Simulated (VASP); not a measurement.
# Si3Br (Pm-3m) in VASP: single point with PBE

Aim: the single point of Si3Br with PBE.

All numbers are computed with VASP 6.6.1; they aren't measurements. Logs are shortened: lines on timing, memory, paths and dates and some standing lists are left out, and cuts for length are marked.

## Step 1: The cell of the first run

The structure is cubic, space group Pm-3m (No. 221). The conventional cell has a = 4.218 Å, b = 4.218 Å, c = 4.218 Å, α = 90.00°, β = 90.00°, γ = 90.00°. Within 3.9 Å of Si (site symmetry 4/mmm) lie 8 Si at 2.98 Å and 4 Br at 2.98 Å. Within 3.9 Å of Br (site symmetry m-3m) lie 12 Si at 2.98 Å.

The cell was generated, and may not be a known phase.

## Step 2: Single point, PBE

INCAR reads:

```
PREC = Accurate
ENCUT = 500
EDIFF = 1E-6
ISMEAR = 0
SIGMA = 0.2
LREAL = False
LASPH = True
NELM = 120
ALGO = Normal
ISIF = 2
LWAVE = False
LCHARG = False
GGA = PE
NBANDS = 18
GGA_COMPAT = False
```

KPOINTS reads:

```
Automatic mesh
0
Gamma
  5 5 5
```

POSCAR reads:

```
Si3Br
1.0
    4.2184890200      0.0000000000      0.0000000000
    0.0000000000      4.2184890200      0.0000000000
    0.0000000000      0.0000000000      4.2184890200
Si Br
3 1
Direct
    0.0000000000      0.5000000000      0.5000000000
    0.5000000000      0.0000000000      0.5000000000
    0.5000000000      0.5000000000      0.0000000000
    0.0000000000      0.0000000000      0.0000000000
```

Potentials or basis: VASP PAW PBE potentials, release 64 (Si, Br).

The run is started by

```
> cat potpaw_PBE.64/Si/POTCAR potpaw_PBE.64/Br/POTCAR > POTCAR
> mpirun -np 1 vasp_std > vasp.out
```

OUTCAR:

```text
PREC = Accurate
   ENCUT = 500
   EDIFF = 1E-6
   ISMEAR = 0
   LREAL = False
   LASPH = True
   NELM = 120
   ISIF = 2
   GGA = PE

 ion  position               nearest neighbor table
   1  0.000  0.500  0.500-   2 2.98   3 2.98   3 2.98   2 2.98   2 2.98   3 2.98   3 2.98   2 2.98

   2  0.500  0.000  0.500-   1 2.98   3 2.98   3 2.98   1 2.98   3 2.98   3 2.98   1 2.98   1 2.98

   3  0.500  0.500  0.000-   1 2.98   2 2.98   1 2.98   2 2.98   2 2.98   2 2.98   1 2.98   1 2.98

   4  0.000  0.000  0.000-

  LATTYP: Found a simple cubic cell.
 ALAT       =     4.2184890200

  Lattice vectors:

 A1 = (   4.2184890200,   0.0000000000,   0.0000000000)
 A2 = (   0.0000000000,   4.2184890200,   0.0000000000)
 A3 = (   0.0000000000,   0.0000000000,   4.2184890200)

Analysis of symmetry for initial positions (statically):
=====================================================================
 Subroutine PRICEL returns:
 Original cell was already a primitive cell.

 Routine SETGRP: Setting up the symmetry group for a
 simple cubic supercell.

 Subroutine GETGRP returns: Found 48 space group operations
 (whereof 48 operations were pure point group operations)
 out of a pool of 48 trial point group operations.

The static configuration has the point symmetry O_h .

Analysis of symmetry for dynamics (positions and initial velocities):
=====================================================================
 Subroutine PRICEL returns:
 Original cell was already a primitive cell.

 Routine SETGRP: Setting up the symmetry group for a
 simple cubic supercell.

 Subroutine GETGRP returns: Found 48 space group operations
 (whereof 48 operations were pure point group operations)
 out of a pool of 48 trial point group operations.

The dynamic configuration has the point symmetry O_h .

 Subroutine INISYM returns: Found 48 space group operations
 (whereof 48 operations are pure point group operations),
 and found     1 'primitive' translations

----------------------------------------------------------------------------------------

                                     Primitive cell

  volume of cell :      75.0708

  direct lattice vectors                    reciprocal lattice vectors
     4.218489020  0.000000000  0.000000000     0.237051702  0.000000000  0.000000000
     0.000000000  4.218489020  0.000000000     0.000000000  0.237051702  0.000000000
     0.000000000  0.000000000  4.218489020     0.000000000  0.000000000  0.237051702

  length of vectors
     4.218489020  4.218489020  4.218489020     0.237051702  0.237051702  0.237051702

  position of ions in fractional coordinates (direct lattice)
     0.000000000  0.500000000  0.500000000
     0.500000000  0.000000000  0.500000000
     0.500000000  0.500000000  0.000000000
     0.000000000  0.000000000  0.000000000

  ion indices of the primitive-cell ions
   primitive index   ion index
                 1           1
                 2           2
                 3           3
                 4           4

----------------------------------------------------------------------------------------

 KPOINTS: Automatic mesh

Automatic generation of k-mesh.
 Grid dimensions read from file:
 generate k-points for:    5    5    5

 Generating k-lattice:

  Cartesian coordinates                     Fractional coordinates (reciprocal lattice)
     0.047410340  0.000000000  0.000000000     0.200000000  0.000000000  0.000000000
     0.000000000  0.047410340  0.000000000     0.000000000  0.200000000  0.000000000
     0.000000000  0.000000000  0.047410340     0.000000000  0.000000000  0.200000000

  Length of vectors
     0.047410340  0.047410340  0.047410340

  Shift w.r.t. Gamma in fractional coordinates (k-lattice)
     0.000000000  0.000000000  0.000000000

 Subroutine IBZKPT returns following result:
 ===========================================

 Found     10 irreducible k-points:

 Following reciprocal coordinates:
            Coordinates               Weight
  0.000000  0.000000  0.000000      1.000000
  0.200000  0.000000  0.000000      6.000000
  0.400000  0.000000  0.000000      6.000000
  0.200000  0.200000  0.000000     12.000000
  0.400000  0.200000  0.000000     24.000000
  0.400000  0.400000  0.000000     12.000000
  0.200000  0.200000  0.200000      8.000000
  0.400000  0.200000  0.200000     24.000000
  0.400000  0.400000  0.200000     24.000000
  0.400000  0.400000  0.400000      8.000000
   k-points           NKPTS =     10   k-points in BZ     NKDIM =     10   number of bands    NBANDS=     18
   number of dos      NEDOS =    301   number of ions     NIONS =      4
   total plane-waves  NPLWV =  32768
   dimension x,y,z NGX =    32 NGY =   32 NGZ =   32
   dimension x,y,z NGXF=    64 NGYF=   64 NGZF=   64
   ions per type =               3   1
   NGX,Y,Z   is equivalent  to a cutoff of  12.61, 12.61, 12.61 a.u.
   NGXF,Y,Z  is equivalent  to a cutoff of  25.22, 25.22, 25.22 a.u.
 SYSTEM =  unknown system
   PREC   = accura    normal or accurate (medium, high low for compatibility)
   ISTART =      0    job   : 0-new  1-cont  2-samecut
   ICHARG =      2    charge: 1-file 2-atom 10-const
   ISPIN  =      1    spin polarized calculation?
   LNONCOLLINEAR =      F non collinear calculations
   LSORBIT =      F    spin-orbit coupling
   LASPH  =      T    aspherical Exc in radial PAW
   ENCUT  =  500.0 eV  36.75 Ry    6.06 a.u.   7.69  7.69  7.69*2*pi/ulx,y,z
   NELM   =    120;   NELMIN=  2; NELMDL= -5     # of ELM steps
   EDIFF  = 0.1E-05   stopping-criterion for ELM
   LREAL  =      F    real-space projection
   EDIFFG = 0.1E-04   stopping-criterion for IOM
   NSW    =      0    number of steps for IOM
   IBRION =     -1    ionic relax: 0-MD 1-quasi-New 2-CG
   NFREE  =      0    steps in history (QN), initial steepest desc. (CG)
   ISIF   =      2    stress and relaxation
   ISYM   =      2    0-nonsym 1-usesym 2-fastsym
   POTIM  = 0.5000    time-step for ionic-motion
   TEBEG  =    0.0;   TEEND  =   0.0 temperature during run
   PSTRESS=    0.0 pullay stress
   NELECT =      19.0000    total number of electrons
   NUPDOWN=      -1.0000    fix difference up-down
   EMIN   =  10.00;   EMAX   =-10.00  energy-range for DOS
   EFERMI =   0.00;   METHOD = LEGACY
   ISMEAR =     0;   SIGMA  =   0.20  broadening in eV -4-tet -1-fermi 0-gaus
   EFERMI_NEDOS =   21; number of points for ismear=-14 and -15
   IALGO  =     38    algorithm
   IMIX   =      4    mixing-type and parameters
     AMIX     =   0.40;   BMIX     =  1.00
     AMIX_MAG =   1.60;   BMIX_MAG =  1.00
  volume/ion in A,a.u.               =      18.77       126.65
  Fermi-wavevector in a.u.,A,eV,Ry     =   1.035545  1.956897 14.590263  1.072354
  Thomas-Fermi vector in A             =   2.169894
   LORBIT       =      0    0 simple, 1 ext, 2 COOP (PROOUT), +10 PAW based schemes
   GGA     = PE    functional components
   LHFCALC =     F    Hartree Fock is set to
   AEXX    =    0.0000 exact exchange contribution
   IVDW    =     0    specifies the selected vdW correction
   LEPSILON=     F    determine dielectric tensor
   LRPA    =     F    only Hartree local field effects (RPA)
 non-spin polarized calculation
 Gauss-broadening in eV      SIGMA  =   0.20
  energy-cutoff  :      500.00
  volume of cell :       75.07
 maximum number of plane-waves:      1935
 NGX is ok and might be reduce to    32

 number of electron      19.0000000 magnetization

 Free energy of the ion-electron system (eV)
  ---------------------------------------------------
  ext. energy  EPLUGINS =         0.00000000
  ---------------------------------------------------
  free energy    TOTEN  =       -14.17771434 eV

  energy without entropy =      -14.14151314  energy(sigma->0) =      -14.15961374

 E-fermi :   7.1641     XC(G=0): -10.3677

 val. band max:        7.0641507941   @ k =   0.4000   0.4000   0.0000
 cond. band min:       7.2760854745   @ k =   0.4000   0.2000   0.2000
 fundamental gap:      0.2119346803
 Fermi energy:         7.1641253076

 k-point     1 :       0.0000    0.0000    0.0000
  band No.  band energies     occupation
      1     -10.0058      2.00000
      2      -2.6398      2.00000
      3       1.1767      2.00000
      4       1.1767      2.00000
      5       1.1767      2.00000
      6       2.4877      2.00000
[... 10 lines left out ...]
     17      11.9233      0.00000
     18      12.7389      0.00000

 k-point     2 :       0.2000    0.0000    0.0000
  band No.  band energies     occupation
      1      -9.9159      2.00000
      2      -2.8865      2.00000
      3       0.2114      2.00000
      4       1.3882      2.00000
      5       1.3882      2.00000
      6       2.7152      2.00000
[... 10 lines left out ...]
     17      12.7903      0.00000
     18      12.7903      0.00000

 k-point     3 :       0.4000    0.0000    0.0000
  band No.  band energies     occupation
      1      -9.7577      2.00000
      2      -3.3957      2.00000
      3      -0.1371      2.00000
      4       1.8464      2.00000
      5       1.8464      2.00000
      6       3.2164      2.00000
[... 10 lines left out ...]
     17      13.1902      0.00000
     18      14.0914      0.00000

 k-point     4 :       0.2000    0.2000    0.0000
  band No.  band energies     occupation
      1      -9.8330      2.00000
      2      -2.9005      2.00000
      3      -0.5196      2.00000
      4       1.4050      2.00000
      5       1.5906      2.00000
      6       3.2244      2.00000
[... 10 lines left out ...]
     17      13.7223      0.00000
     18      13.9749      0.00000

 k-point     5 :       0.4000    0.2000    0.0000
  band No.  band energies     occupation
      1      -9.6884      2.00000
      2      -3.1164      2.00000
      3      -0.9015      2.00000
      4       1.5510      2.00000
      5       2.0196      2.00000
      6       2.5564      2.00000
[... 10 lines left out ...]
     17      15.0413      0.00000
     18      15.1227      0.00000

 k-point     6 :       0.4000    0.4000    0.0000
  band No.  band energies     occupation
      1      -9.5692      2.00000
      2      -2.4332      2.00000
      3      -1.6986      2.00000
      4      -0.1819      2.00000
      5       2.3650      2.00000
      6       3.3419      2.00000
[... 10 lines left out ...]
     17      14.5185      0.00000
     18      16.2862      0.00000

 k-point     7 :       0.2000    0.2000    0.2000
  band No.  band energies     occupation
      1      -9.7566      2.00000
      2      -2.8307      2.00000
      3      -0.2264      2.00000
      4      -0.2264      2.00000
      5       3.1785      2.00000
      6       3.5150      2.00000
[... 10 lines left out ...]
     17      13.2659      0.00000
     18      13.3234      0.00000

 k-point     8 :       0.4000    0.2000    0.2000
  band No.  band energies     occupation
      1      -9.6244      2.00000
      2      -2.8408      2.00000
      3      -0.9636      2.00000
      4       0.6209      2.00000
      5       2.0453      2.00000
      6       2.3287      2.00000
[... 10 lines left out ...]
     17      14.2467      0.00000
     18      15.1548      0.00000

 k-point     9 :       0.4000    0.4000    0.2000
  band No.  band energies     occupation
      1      -9.5152      2.00000
      2      -2.1551      2.00000
      3      -1.3899      2.00000
      4       0.0064      2.00000
      5       1.0231      2.00000
      6       2.8084      2.00000
[... 10 lines left out ...]
     17      14.8108      0.00000
     18      16.0749      0.00000

 k-point    10 :       0.4000    0.4000    0.4000
  band No.  band energies     occupation
      1      -9.4239      2.00000
      2      -1.4058      2.00000
      3      -0.4742      2.00000
      4      -0.4742      2.00000
      5       1.0209      2.00000
      6       1.0209      2.00000
[... 10 lines left out ...]
     17      14.8274      0.00000
     18      16.1327      0.00000

------------------------ aborting loop because EDIFF is reached ----------------------------------------

  FORCE on cell =-STRESS in cart. coord.  units (eV):
  Direction    XX          YY          ZZ          XY          YZ          ZX
  --------------------------------------------------------------------------------------
  -------------------------------------------------------------------------------------
  Total       -0.1484172     -0.1484172     -0.1484172     -0.0000000      0.0000000      0.0000000
  in kB       -3.1675538     -3.1675538     -3.1675538     -0.0000000      0.0000000      0.0000000
  external PRESSURE =      -3.1675538 kB  Pullay stress =       0.0000000 kB

 VOLUME and BASIS-vectors are now :
 -----------------------------------------------------------------------------
  energy-cutoff  :      500.00
  volume of cell :       75.07
      direct lattice vectors                 reciprocal lattice vectors
     4.218489020  0.000000000  0.000000000     0.237051702  0.000000000  0.000000000
     0.000000000  4.218489020  0.000000000     0.000000000  0.237051702  0.000000000
     0.000000000  0.000000000  4.218489020     0.000000000  0.000000000  0.237051702

 POSITION                                       TOTAL-FORCE (eV/Angst)
 -----------------------------------------------------------------------------------
      0.00000      2.10924      2.10924         0.000000      0.000000      0.000000
      2.10924      0.00000      2.10924         0.000000      0.000000      0.000000
      2.10924      2.10924      0.00000         0.000000      0.000000      0.000000
      0.00000      0.00000      0.00000         0.000000      0.000000      0.000000
 -----------------------------------------------------------------------------------
    total drift:                               -0.000000     -0.000000     -0.000000

  FREE ENERGIE OF THE ION-ELECTRON SYSTEM (eV)
  ---------------------------------------------------
  free  energy   TOTEN  =       -14.1777143366 eV

  energy  without entropy=      -14.1415131363  energy(sigma->0) =      -14.15961374
```

Run time: 11 s. Hardware: 1 thread of Intel Xeon 8481C, shared host; peak memory 0.17 GiB.

Results:

| Property | Result |
| --- | --- |
| Free energy | -14.1777 eV |
| Pressure | -0.3 GPa |
| Band gap on the k mesh | zero (an odd number of electrons rules out a gap without spin polarisation) |

Levels at points of the mesh, in eV from the Fermi level:
```
           k point  band 6  band 7  band 8  band 9  band 10  band 11  band 12  band 13  band 14  band 15
(0.00, 0.00, 0.00)   -4.68   -4.68   -0.41   -0.41    -0.41     2.41     2.41     2.41     3.86     4.76
```

Caveat: an odd number of electrons without spin polarisation forces a metal; a magnetic or distorted state may lie lower.

The gap in the log of VASP goes by the Fermi energy; the results here count the filled bands.